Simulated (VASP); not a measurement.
A run of VASP 6.6.1 is set up as follows.

The input INCAR:

```
SYSTEM = LaSc2I
PREC = Accurate
ENCUT = 520
EDIFF = 1E-6
ISMEAR = 0
SIGMA = 0.2
LREAL = .FALSE.
LASPH = .TRUE.
NELM = 60
ALGO = Normal
ISIF = 2
LWAVE = .FALSE.
LCHARG = .FALSE.
GGA = PE
NBANDS = 50
```

KPOINTS

```
Automatic mesh
0
G
  6 4 6
  0 0 0
```

File POSCAR:

```
LaSc2I
1.0
   -3.6362300350      0.0000000000      0.0000000000
    0.0000000000      6.2981351686      0.0000000000
    1.8181150175     -1.0496891948    -10.0498285751
La Sc I
2 4 2
Direct
    0.2500000000      0.7500000000      0.5000000000
    0.7500000000      0.2500000000      0.5000000000
    0.6147773992      0.8715924664      0.2295547984
    0.1147773992      0.3715924664      0.2295547984
    0.8852226008      0.6284075336      0.7704452016
    0.3852226008      0.1284075336      0.7704452016
    0.5000000000      0.5000000000      0.0000000000
    0.0000000000      0.0000000000      0.0000000000
```

Potentials or basis: VASP PAW PBE potentials, release 64 (La, Sc_sv, I).

Launch:

```sh
$ cat potpaw_PBE.64/La/POTCAR potpaw_PBE.64/Sc_sv/POTCAR potpaw_PBE.64/I/POTCAR > POTCAR
$ mpirun -np 1 vasp_std > vasp.out
```

Problem. Predict the pressure.

Solution. 0.2 GPa.

Problem. Predict the largest force.

Solution. 0.006 eV/Å.

Problem. Predict the band gap on the k mesh.

Solution. Zero (bands 40 and 41 overlap by 0.74 eV).

Forces on the atoms (eV/Å):
```
La   0.000  0.000  0.000
La   0.000  0.000  0.000
Sc   0.000 -0.005 -0.003
Sc   0.000 -0.005 -0.003
Sc   0.000  0.005  0.003
Sc   0.000  0.005  0.003
I    0.000  0.000  0.000
I    0.000  0.000  0.000
```

Caveat: spin-orbit coupling is left out, which moves the levels of the heavy elements.

Cost: the PBE single point behind this (8 atoms in its input) took 22 min on one MPI rank of Intel Xeon Platinum 8259CL (Skylake/Cascade Lake). The host was shared with other jobs, which can slow a run.
